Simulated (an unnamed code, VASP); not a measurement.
# SnO2 in VASP and in the unnamed code

```
Sn O
1.0
     4.75287    0.00000    0.00000
     0.00000    4.75288    0.00000
     0.00000    0.00000    3.34079
Sn O
2 4
Direct
  0.50000 0.50000 0.50000
  0.00000 0.00000 0.00000
  0.30657 0.30663 0.00000
  0.80657 0.19337 0.50000
  0.19343 0.80663 0.50000
  0.69343 0.69337 0.00000
```

Alike in both runs: task single point; functional PBE; k mesh 6 × 6 × 8; occupations gaussian, width 0.05 eV; no spin polarisation.

|  | VASP | unnamed code |
| --- | --- | --- |
| version | VASP 6.6.1 | unnamed code |
| potentials or method | VASP PAW PBE potentials, release 64 (Sn_d, O) | scalar-relativistic, plane waves, PAW |
| plane-wave cutoff (eV) | 520 | 520 |
| valence electrons in the cell | 52 | 52 |

|  | VASP | unnamed code | unnamed code less VASP |
| --- | --- | --- | --- |
| gap on the k mesh at the Fermi level (eV) | 0.51 | 0.53 | +0.013 |
| least direct gap on the mesh (eV) | 0.51 | 0.53 | +0.013 |
| pressure (GPa) | -0.8 | -1.4 | -0.59 |
| traceless stress, the component that is largest in VASP (GPa) | -5.68 | -5.83 | -0.145 |
| rms of the force components (eV/Å) | 0.040 | 0.043 | +0.0026 |

Atom by atom the forces differ by 0.003 eV/Å (rms over components). The functional is the same, so the differences come from potentials, cutoffs and numerics.

How long it took:

- unnamed code: 2.8 s of wall time on 2 threads of an AMD EPYC 9R45 (Zen 5), started by `dft run input.yaml --threads 2 --pin off --max-ram 4096MiB --backend cpu --events-out ev --progress --plain --runs-dir out`.

Each run was timed once on a host shared with other jobs, which can slow it. A time includes anything else that the run computed. The unnamed code was a development build.
